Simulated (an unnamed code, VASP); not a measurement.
## Two plane-wave programs on BaTiO3

INCAR

```
SYSTEM = BaTiO3
PREC = Accurate
ENCUT = 1340
EDIFF = 1E-6
ISMEAR = 0
SIGMA = 0.05
LREAL = .False.
LASPH = .True.
NELM = 120
ALGO = Normal
ISIF = 2
LWAVE = .False.
LCHARG = .False.
GGA = PE
NBANDS = 28
GGA_COMPAT = .False.
```

File KPOINTS:

```
regular mesh
0
Gamma
  6 6 6
  0 0 0
```

The input POSCAR:

```
BaTiO3
1.0
    2.7771785703      1.6529946342      2.3563003940
   -2.7771785703      1.6529946342      2.3563003940
    0.0000000000     -3.3059892684      2.3563003940
Ba Ti O
1 1 3
Direct
    0.0049545205      0.0049545205      0.0049545205
    0.5191875227      0.5191875227      0.5191875227
    0.4883938465      0.4883938465      0.9777702638
    0.4883938465      0.9777702638      0.4883938465
    0.9777702638      0.4883938465      0.4883938465
```

Input for the unnamed code:

```yaml
crystal:
  lattice:
    - [2.7771785703, 1.6529946342, 2.356300394]
    - [-2.7771785703, 1.6529946342, 2.356300394]
    - [0.0, -3.3059892684, 2.356300394]
  atoms:
    - { symbol: Ba, position: [0.0049545205, 0.0049545205, 0.0049545205] }
    - { symbol: Ti, position: [0.5191875227, 0.5191875227, 0.5191875227] }
    - { symbol: O, position: [0.4883938465, 0.4883938465, 0.9777702638] }
    - { symbol: O, position: [0.4883938465, 0.9777702638, 0.4883938465] }
    - { symbol: O, position: [0.9777702638, 0.4883938465, 0.4883938465] }
basis:
  ecutwfc: 420
kpoints:
  mp_grid: { grid: [6, 6, 6] }
hamiltonian:
  xc: pbe
scf:
  occupations: { method: gaussian, width: 0.05 }
output:
  forces: true
  stress: true
  eigenvalues: true
```

Change from the starting cell: strain -0.0300 x Voigt [1, 0, 0, 0, 0, 0], atoms carried along.

Alike in both runs: task single point; functional PBE; k mesh 6 × 6 × 6; occupations gaussian, width 0.05 eV; no spin polarisation.

|  | VASP | unnamed code |
| --- | --- | --- |
| version | VASP 6.6.1 | unnamed code |
| potentials or method | VASP PAW PBE potentials, release 64 (Ba_sv, Ti_sv, O_h) | scalar-relativistic, plane waves, PAW |
| plane-wave cutoff (eV) | 1340 | 420 |
| valence electrons in the cell | 40 | 40 |

```csv
,VASP,unnamed code,unnamed code less VASP
gap on the k mesh at the Fermi level (eV),2.62,2.66,+0.041
least direct gap on the mesh (eV),3.06,3.07,+0.005
pressure (GPa),6.8,5.3,-1.52
"traceless stress, the component that is largest in VASP (GPa)",4.82,4.66,-0.156
rms of the force components (eV/Å),0.201,0.184,-0.0175
```

Atom by atom the forces differ by 0.024 eV/Å (rms over components).

Spin-orbit coupling is off throughout.

How long it took:

- unnamed code: 10 s of wall time on 1 thread of an Arm Neoverse V2, started by `dft run input.yaml --threads 1 --pin off --max-ram 2560MiB --backend cpu --events-out ev --progress --plain --runs-dir out`.

Each time is that of a single run on a shared host, so it is rough. A time includes anything else that the run computed. The unnamed code was a development build. These times show the scale of the cost.
